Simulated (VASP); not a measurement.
# KSi54 (a cell with a defect) in VASP: a series of runs, part 2 of 2

VASP 6.6.1.

## (3) Single point, PBE

Input file INCAR:

```
PREC = Accurate
ENCUT = 520
EDIFF = 1E-6
ISMEAR = 0
SIGMA = 0.02
LREAL = Auto
LASPH = T
NELM = 80
ALGO = Normal
ISIF = 2
LWAVE = F
LCHARG = F
GGA = PE
NELECT = 224.0
NBANDS = 146
LUSENCCL = F
```

Input file KPOINTS:

```
Automatic mesh
0
Gamma
  2 2 2
```

Input file POSCAR:

```
KSi54
1.0
    8.2051406440      0.0000000000      8.2051406440
    8.2051406440      8.2051406440      0.0000000000
    0.0000000000      8.2051406440      8.2051406440
Si K
54 1
Direct
    0.2498749368      0.2499241742      0.2500526303
    0.2513114753      0.5803760358      0.2513264659
    0.2512924019      0.9168363866      0.2512984956
    0.5803508077      0.2513159846      0.2513341440
    0.5831298582      0.5831279082      0.2505106968
    0.5803806061      0.9168835522      0.2513060518
    0.9168309023      0.2512917925      0.2512976425
    0.9168660632      0.5804134514      0.2512975815
    0.9095270055      0.9095583274      0.2711718295
    0.2513204940      0.2513212253      0.5804349013
    0.2505047249      0.5831547206      0.5830963426
    0.2512975206      0.9168200554      0.5804519029
    0.5831581941      0.2504964984      0.5830994504
    0.5831385722      0.5831357691      0.5830936004
    0.5818448101      0.9180832879      0.5818623601
    0.9168151804      0.2512970331      0.5804581185
    0.9181062003      0.5818384726      0.5818383508
    0.9181062613      0.9180918801      0.5818329273
    0.2513298784      0.2513306096      0.9167957414
    0.2513257346      0.5803660420      0.9168422976
    0.2712020545      0.9095362680      0.9095679555
    0.5803408140      0.2513304877      0.9168564351
    0.5818511476      0.5818605320      0.9180841410
    0.5818395695      0.9180837754      0.9180896254
    0.9095056165      0.2712402622      0.9095648477
    0.9181072972      0.5818314039      0.9180971816
    0.9095156102      0.9095444946      0.9096021414
    0.1666593005      0.1666668567      0.1666242005
    0.1666967160      0.4998180017      0.1666701473
    0.1724624307      0.8274329222      0.1724591401
    0.4997643767      0.1667186535      0.1666864786
    0.5000153779      0.5000190342      0.1674536196
    0.5000005092      0.8324102896      0.1674553258
    0.8274127519      0.1724847948      0.1724440886
    0.8324132756      0.4999998389      0.1674592868
    0.8274579675      0.8274914830      0.1724515229
    0.1666426646      0.1666496114      0.4999555374
    0.1674672086      0.5000003264      0.5000036170
    0.1674625774      0.8324358224      0.4999848483
    0.5000038608      0.1674511211      0.5000150732
    0.4999715639      0.4999641296      0.4999698577
    0.4999994733      0.8324188818      0.5000038608
    0.8324392958      0.1674513040      0.4999886873
    0.8324222943      0.4999995951      0.4999965483
    0.8290602557      0.8290555025      0.5126892009
    0.1724459167      0.1724793104      0.8274852674
    0.1674688539      0.5000080654      0.8323817709
    0.1724604807      0.8274159816      0.8275225002
    0.5000120873      0.1674521571      0.8323838428
    0.5000221420      0.5000262857      0.8323748850
    0.5126867025      0.8290559291      0.8290676291
    0.8273961160      0.1724821745      0.8275351752
    0.8290490432      0.5127327102      0.8290475807
    0.8290507494      0.8290439244      0.8290573307
   -0.0000372937     -0.0000041437     -0.0000566718
```

Potentials or basis: VASP PAW PBE potentials, release 64 (Si, K_sv).

Launch:

```sh
> cat potpaw_PBE.64/Si/POTCAR potpaw_PBE.64/K_sv/POTCAR > POTCAR
> mpirun -np 1 vasp_std > vasp.out
```

OUTCAR:

```text
PREC = Accurate
   ENCUT = 520
   EDIFF = 1E-6
   ISMEAR = 0
   LREAL = Auto
   LASPH = T
   NELM = 80
   ISIF = 2
   GGA = PE
   NELECT = 224.0

 ion  position               nearest neighbor table
   1  0.250  0.250  0.250-  31 2.37  29 2.37  28 2.37  37 2.37
   2  0.251  0.580  0.251-  30 2.34  38 2.36  32 2.36  29 2.37
   3  0.251  0.917  0.251-  30 2.34  39 2.36  33 2.36  28 2.37
   4  0.580  0.251  0.251-  34 2.34  40 2.36  32 2.36  31 2.37
[... 1356 lines left out ...]
  Total        5.7489707      5.7502960      5.7498235     -0.0010262      0.0028144     -0.0004098
  in kB        8.3370536      8.3389755      8.3382903     -0.0014881      0.0040814     -0.0005943
  external PRESSURE =       8.3381065 kB  Pullay stress =       0.0000000 kB

 VOLUME and BASIS-vectors are now :
 -----------------------------------------------------------------------------
  energy-cutoff  :      520.00
  volume of cell :     1104.81
      direct lattice vectors                 reciprocal lattice vectors
     8.205140644  0.000000000  8.205140644     0.060937408 -0.060937408  0.060937408
     8.205140644  8.205140644  0.000000000     0.060937408  0.060937408 -0.060937408
     0.000000000  8.205140644  8.205140644    -0.060937408  0.060937408  0.060937408

 POSITION                                       TOTAL-FORCE (eV/Angst)
 -----------------------------------------------------------------------------------
      4.10092      4.10238      4.10198        -0.003994     -0.001346     -0.002503
      6.82411      6.82424      4.12422         0.002400     -0.000976      0.000552
      9.58466      9.58471      4.12383         0.000617     -0.002077      0.000161
      6.82394      4.12431      6.82409         0.002435      0.000478     -0.000668
      9.56931      6.84012      6.84014        -0.004132      0.003183      0.003366
     12.28526      9.58516      6.82411        -0.001151     -0.001664      0.000378
[... 47 lines left out ...]
     13.60490     13.60495     13.60501         0.005136      0.003783      0.003959
     16.40994     16.40978     16.40951         0.000632     -0.001822     -0.001178
 -----------------------------------------------------------------------------------
    total drift:                               -0.006135     -0.001754     -0.004327

  FREE ENERGIE OF THE ION-ELECTRON SYSTEM (eV)
  ---------------------------------------------------
  free  energy   TOTEN  =      -295.2119908079 eV

  energy  without entropy=     -295.2119908079  energy(sigma->0) =     -295.21199081
```

OSZICAR:

```text
N       E                     dE             d eps       ncg     rms          rms(c)
DAV:   1     0.641486181529E+03    0.64149E+03   -0.86190E+04  2336   0.128E+03
DAV:   2    -0.232315237681E+03   -0.87380E+03   -0.82642E+03  2784   0.196E+02
DAV:   3    -0.297527319715E+03   -0.65212E+02   -0.63898E+02  2920   0.480E+01
DAV:   4    -0.300015601725E+03   -0.24883E+01   -0.24753E+01  3840   0.952E+00
DAV:   5    -0.300069937603E+03   -0.54336E-01   -0.54249E-01  3240   0.126E+00    0.320E+01
DAV:   6    -0.296727476804E+03    0.33425E+01   -0.20376E+00  2784   0.256E+00    0.189E+01
DAV:   7    -0.295166195600E+03    0.15613E+01   -0.43291E+00  2784   0.366E+00    0.120E+00
DAV:   8    -0.295199307906E+03   -0.33112E-01   -0.31067E-01  2656   0.119E+00    0.762E-01
DAV:   9    -0.295207064971E+03   -0.77571E-02   -0.19021E-02  2864   0.301E-01    0.368E-01
DAV:  10    -0.295210852286E+03   -0.37873E-02   -0.61037E-03  2568   0.155E-01    0.130E-01
DAV:  11    -0.295211779582E+03   -0.92730E-03   -0.94755E-04  2752   0.699E-02    0.908E-02
DAV:  12    -0.295211993836E+03   -0.21425E-03   -0.36190E-04  2864   0.459E-02    0.300E-02
DAV:  13    -0.295211984945E+03    0.88918E-05   -0.90854E-05  2784   0.220E-02    0.933E-03
DAV:  14    -0.295211987600E+03   -0.26549E-05   -0.11931E-05  3056   0.653E-03    0.651E-03
DAV:  15    -0.295211989735E+03   -0.21354E-05   -0.27147E-06  2112   0.409E-03    0.495E-03
DAV:  16    -0.295211990850E+03   -0.11147E-05   -0.39045E-07  1440   0.183E-03    0.905E-04
DAV:  17    -0.295211990808E+03    0.41700E-07   -0.20214E-07  1408   0.959E-04
   1 F= -.29521199E+03 E0= -.29521199E+03  d E =-.534382E-21
```

It took 3.6 min on 1 × NVIDIA H100 80GB with 1 thread of AMD EPYC 7R13 (Zen 3), shared host; peak memory 2.4 GiB.

Results:

* Free energy: -295.2120 eV
* Largest force: 0.035 eV/Å

Forces in eV/Å, atoms in the order of the input:
```
Si  -0.004 -0.001 -0.003
Si   0.002 -0.001  0.001
Si   0.001 -0.002  0.000
Si   0.002  0.000 -0.001
Si  -0.004  0.003  0.003
Si  -0.001 -0.002  0.000
Si   0.000  0.000 -0.002
Si  -0.002  0.000 -0.002
Si  -0.018  0.021  0.021
Si  -0.001 -0.001  0.000
Si   0.003 -0.005  0.004
Si   0.000  0.000  0.001
Si   0.003  0.004 -0.005
Si  -0.003 -0.003 -0.003
Si   0.001 -0.001  0.002
Si   0.000  0.001 -0.001
Si   0.000  0.004 -0.001
Si  -0.005  0.000  0.000
Si  -0.001  0.000  0.001
Si   0.002  0.000  0.001
Si   0.018 -0.017  0.017
Si   0.002  0.000  0.000
Si   0.001  0.000  0.000
Si   0.001 -0.002  0.001
Si   0.018  0.017 -0.018
Si   0.000  0.001 -0.004
Si  -0.016 -0.020 -0.019
Si  -0.002  0.000  0.000
Si   0.002  0.004 -0.002
Si  -0.001  0.001  0.031
Si   0.002 -0.003  0.005
Si  -0.003  0.000 -0.001
Si   0.001  0.003 -0.001
Si  -0.002  0.032  0.002
Si   0.001 -0.001  0.003
Si  -0.034  0.000  0.000
Si  -0.001  0.001  0.001
Si   0.000  0.000  0.000
Si   0.001  0.001  0.000
Si   0.000  0.000  0.000
Si   0.001  0.000  0.000
Si   0.001  0.001 -0.002
Si   0.001  0.000  0.001
Si   0.001 -0.002  0.001
Si   0.004 -0.003 -0.003
Si   0.030 -0.001 -0.001
Si  -0.001  0.001  0.001
Si   0.000 -0.029 -0.003
Si  -0.001  0.001  0.001
Si  -0.003  0.001  0.001
Si  -0.002  0.002 -0.003
Si   0.000 -0.003 -0.031
Si  -0.003 -0.004  0.004
Si   0.005  0.004  0.004
K    0.001 -0.002 -0.001
```

Caveat: the cell carries a net charge on a neutralising background, which shifts energy and pressure; the cell is charged against a uniform background, so pressure and absolute levels hang on convention.

## (4) Single point, PBE

Input file INCAR:

```
SYSTEM = KSi54
PREC = Accurate
ENCUT = 520
EDIFF = 1E-6
ISMEAR = 0
SIGMA = 0.02
LREAL = Auto
LASPH = .True.
NELM = 80
ALGO = Normal
ISIF = 2
LWAVE = .False.
LCHARG = .True.
GGA = PE
LELF = .True.
LVHAR = .True.
NBANDS = 146
NELECT = 224.0
LUSENCCL = .False.
```

Input file KPOINTS:

```
Automatic mesh
0
Gamma
  2 2 2
  0 0 0
```

Input file POSCAR:

```
KSi54
1.0
    8.2051406440      0.0000000000      8.2051406440
    8.2051406440      8.2051406440      0.0000000000
    0.0000000000      8.2051406440      8.2051406440
Si K
54 1
Direct
    0.2542774208      0.2542657208      0.2541436022
    0.2542777864      0.5706440880      0.2541383616
    0.2559004277      0.9108742098      0.2556878780
    0.5706005787      0.2542857083      0.2541627366
    0.5833330235      0.5833297329      0.2508044151
    0.5833143157      0.9158796084      0.2508214166
    0.9108541004      0.2558480215      0.2557438185
    0.9158821678      0.5833183376      0.2508033792
    0.9108484332      0.9108892613      0.2556750202
    0.2542893645      0.2542759583      0.5704854070
    0.2508975275      0.5833485016      0.5832165112
    0.2509231212      0.9158779631      0.5831994487
    0.5833252844      0.2509515789      0.5831919534
    0.5833692203      0.5833634922      0.5832388143
    0.5833333891      0.9158740631      0.5832057862
    0.9158811928      0.2509495071      0.5831813503
    0.9158820459      0.5833446625      0.5832125502
    0.9166665541      0.9167090884      0.5832837251
    0.2559173683      0.2558108497      0.9107323475
    0.2509145290      0.5833294282      0.9157555399
    0.2558418668      0.9108818269      0.9107343584
    0.5833071251      0.2509584039      0.9157566367
    0.5833337547      0.5833368016      0.9157517008
    0.5835153482      0.9166632025      0.9165181715
    0.9108511754      0.2557981747      0.9107468506
    0.9166837384      0.5833778125      0.9165811198
    0.9166147573      0.9166468104      0.9165028762
    0.1737970818      0.1737653944      0.1736396196
    0.1652500620      0.5014709898      0.1651237997
    0.1737749616      0.8121614594      0.1735905650
    0.5014727570      0.1652491479      0.1651292231
    0.5014947554      0.5014949991      0.1651163653
    0.5029573141      0.8320068840      0.1663472400
    0.8120931486      0.1737684413      0.1736440071
    0.8320121246      0.5028984485      0.1664098837
    0.8320173652      0.8319990840      0.1663343213
    0.1652495745      0.1652437245      0.5013463118
    0.1652414089      0.5015003616      0.5013644712
    0.1664969632      0.8320347324      0.5027606691
    0.5015019460      0.1652361683      0.5013692243
    0.5001785683      0.5002370682      0.5000891122
    0.5002055026      0.8328225921      0.5001017872
    0.8320026793      0.1665375475      0.5027896753
    0.8328369124      0.5002338385      0.5000874669
    0.8320416183      0.8320356465      0.5027536613
    0.1737887944      0.1737312694      0.8119955268
    0.1665132944      0.5028814470      0.8319028638
    0.1664497977      0.8320272980      0.8319034732
    0.5029672469      0.1664911132      0.8318673983
    0.5001976417      0.5002396885      0.8327012658
    0.5029198376      0.8320357074      0.8319104201
    0.8320028621      0.1664769148      0.8318609998
    0.8320361949      0.5028752314      0.8319037170
    0.8334091756      0.8332807196      0.8331850478
    0.0833375112      0.0833900392      0.0832351363
```

Potentials or basis: VASP PAW PBE potentials, release 64 (Si, K_sv).

Launch:

```sh
> cat potpaw_PBE.64/Si/POTCAR potpaw_PBE.64/K_sv/POTCAR > POTCAR
> mpirun -np 1 vasp_std > vasp.out
```

OUTCAR:

```text
SYSTEM = KSi54
   PREC = Accurate
   ENCUT = 520
   EDIFF = 1E-6
   ISMEAR = 0
   LREAL = Auto
   LASPH = .True.
   NELM = 80
   ISIF = 2
   GGA = PE
   NELECT = 224.0

 ion  position               nearest neighbor table
   1  0.254  0.254  0.254-  28 2.29  31 2.35  37 2.35  29 2.35
   2  0.254  0.571  0.254-  30 2.29  29 2.35  32 2.35  38 2.35
   3  0.256  0.911  0.256-  33 2.34  39 2.34  28 2.49  30 2.49  55 2.83
   4  0.571  0.254  0.254-  34 2.29  31 2.35  40 2.35  32 2.35
   5  0.583  0.583  0.251-  33 2.36  35 2.36  41 2.36  32 2.36
   6  0.583  0.916  0.251-  36 2.36  33 2.36  42 2.36  31 2.36
   7  0.911  0.256  0.256-  43 2.34  35 2.34  34 2.49  28 2.49  55 2.83
   8  0.916  0.583  0.251-  36 2.36  35 2.36  44 2.36  29 2.36
   9  0.911  0.911  0.256-  36 2.34  45 2.34  34 2.49  30 2.49  55 2.83
  10  0.254  0.254  0.570-  46 2.29  37 2.35  40 2.35  38 2.35
  11  0.251  0.583  0.583-  47 2.36  39 2.36  41 2.36  38 2.36
  12  0.251  0.916  0.583-  48 2.36  39 2.36  42 2.36  37 2.36
  13  0.583  0.251  0.583-  49 2.36  43 2.36  41 2.36  40 2.36
  14  0.583  0.583  0.583-  42 2.36  50 2.36  41 2.36  44 2.36
  15  0.583  0.916  0.583-  51 2.36  45 2.36  42 2.36  40 2.36
  16  0.916  0.251  0.583-  52 2.36  43 2.36  44 2.36  37 2.36
[... 324 lines left out ...]
      2      -8.4603      2.00000
      3      -8.4603      2.00000
      4      -8.4599      2.00000
      5      -6.0964      2.00000
      6      -4.8614      2.00000
[... 1005 lines left out ...]
    123       7.7652      0.00000
    124       7.7999      0.00000
 [bands above 124 left out]

------------------------ aborting loop because EDIFF is reached ----------------------------------------

  FORCE on cell =-STRESS in cart. coord.  units (eV):
  Direction    XX          YY          ZZ          XY          YZ          ZX
  --------------------------------------------------------------------------------------
  -------------------------------------------------------------------------------------
  Total        5.7290038      5.7317479      5.7297582      0.0005243      0.0001311     -0.0013960
  in kB        8.3080980      8.3120773      8.3091920      0.0007604      0.0001901     -0.0020244
  external PRESSURE =       8.3097891 kB  Pullay stress =       0.0000000 kB

 VOLUME and BASIS-vectors are now :
 -----------------------------------------------------------------------------
  energy-cutoff  :      520.00
  volume of cell :     1104.81
      direct lattice vectors                 reciprocal lattice vectors
     8.205140644  0.000000000  8.205140644     0.060937408 -0.060937408  0.060937408
     8.205140644  8.205140644  0.000000000     0.060937408  0.060937408 -0.060937408
     0.000000000  8.205140644  8.205140644    -0.060937408  0.060937408  0.060937408

 POSITION                                       TOTAL-FORCE (eV/Angst)
 -----------------------------------------------------------------------------------
      4.17267      4.17157      4.17167        -0.002595     -0.001549     -0.002540
      6.76860      6.76746      4.17163         0.003200      0.004166     -0.002958
      9.57355      9.57181      4.19765        -0.003439      0.000850      0.023664
      6.76831      4.17189      6.76730         0.003435     -0.002145      0.003426
      9.57263      6.84419      6.84422         0.000086      0.003007      0.002802
     12.30110      9.57295      6.84420        -0.002566     -0.003406      0.002548
[... 47 lines left out ...]
     13.67543     13.67359     13.67464         0.000125      0.003624      0.000716
      1.36802      1.36718      1.36675         0.001876      0.000667     -0.001379
 -----------------------------------------------------------------------------------
    total drift:                                0.015649     -0.020139     -0.018767

  FREE ENERGIE OF THE ION-ELECTRON SYSTEM (eV)
  ---------------------------------------------------
  free  energy   TOTEN  =      -295.2109201422 eV

  energy  without entropy=     -295.2109201422  energy(sigma->0) =     -295.21092014
```

stdout:

```text
Offloading initialized ...    1 GPUs detected
 POSCAR found type information on POSCAR SiK
 POSCAR found :  2 types and      55 ions
 scaLAPACK will be used selectively (only on CPU)
 LDA part: xc-table for (Slater+PW92), standard interpolation
 POSCAR, INCAR and KPOINTS ok, starting setup
 FFT: planning ... GRIDC
 FFT: planning ... GRID_SOFT
 FFT: planning ... GRID
 WAVECAR not read
 entering main loop
 the old and the new charge density differ
 old charge density:   225.00000 new  224.00000
    0.320E+01
```

Wall time 5.3 min (1 × NVIDIA H100 80GB with 1 thread of AMD EPYC 7R13 (Zen 3), shared host); peak memory 2.4 GiB.

What came out:

```
Free energy   : -295.2109 eV
Largest force : 0.032 eV/Å
```

Forces in eV/Å, atoms in the order of the input:
```
Si  -0.003 -0.002 -0.003
Si   0.003  0.004 -0.003
Si  -0.003  0.001  0.024
Si   0.003 -0.002  0.003
Si   0.000  0.003  0.003
Si  -0.003 -0.003  0.003
Si   0.000  0.023  0.000
Si  -0.003  0.003  0.000
Si  -0.027  0.000  0.004
Si  -0.003  0.005  0.003
Si   0.003  0.001  0.003
Si  -0.003 -0.002  0.003
Si   0.002  0.003  0.000
Si   0.003 -0.003 -0.003
Si  -0.003 -0.002  0.003
Si   0.000  0.003 -0.002
Si  -0.003  0.001 -0.003
Si   0.001 -0.002 -0.002
Si   0.025  0.001 -0.002
Si   0.002 -0.003 -0.002
Si  -0.001 -0.029  0.001
Si   0.002 -0.003 -0.002
Si   0.002 -0.003 -0.002
Si   0.002 -0.004  0.000
Si   0.003  0.001 -0.027
Si   0.003 -0.003 -0.004
Si   0.000 -0.003 -0.001
Si   0.016  0.016  0.016
Si   0.001  0.000  0.004
Si  -0.019 -0.016  0.019
Si   0.000  0.003  0.000
Si  -0.005  0.000 -0.001
Si   0.002  0.002  0.002
Si  -0.015  0.016 -0.016
Si   0.001  0.001 -0.001
Si  -0.002  0.002 -0.001
Si   0.003  0.001  0.001
Si   0.000 -0.005  0.000
Si   0.000  0.002  0.002
Si  -0.001  0.000 -0.005
Si   0.001  0.001  0.002
Si  -0.001  0.000  0.001
Si  -0.002  0.001  0.002
Si  -0.002  0.001  0.000
Si  -0.002  0.002  0.000
Si   0.019 -0.015 -0.018
Si   0.001  0.002  0.001
Si   0.000 -0.002  0.000
Si   0.001  0.001  0.002
Si   0.001 -0.001  0.000
Si   0.000 -0.003  0.000
Si  -0.002  0.001 -0.001
Si  -0.001  0.002 -0.002
Si   0.000  0.004  0.001
K    0.002  0.001 -0.001
```

Caveat: the cell carries a net charge on a neutralising background, which shifts energy and pressure; the cell is charged against a uniform background, so pressure and absolute levels hang on convention.
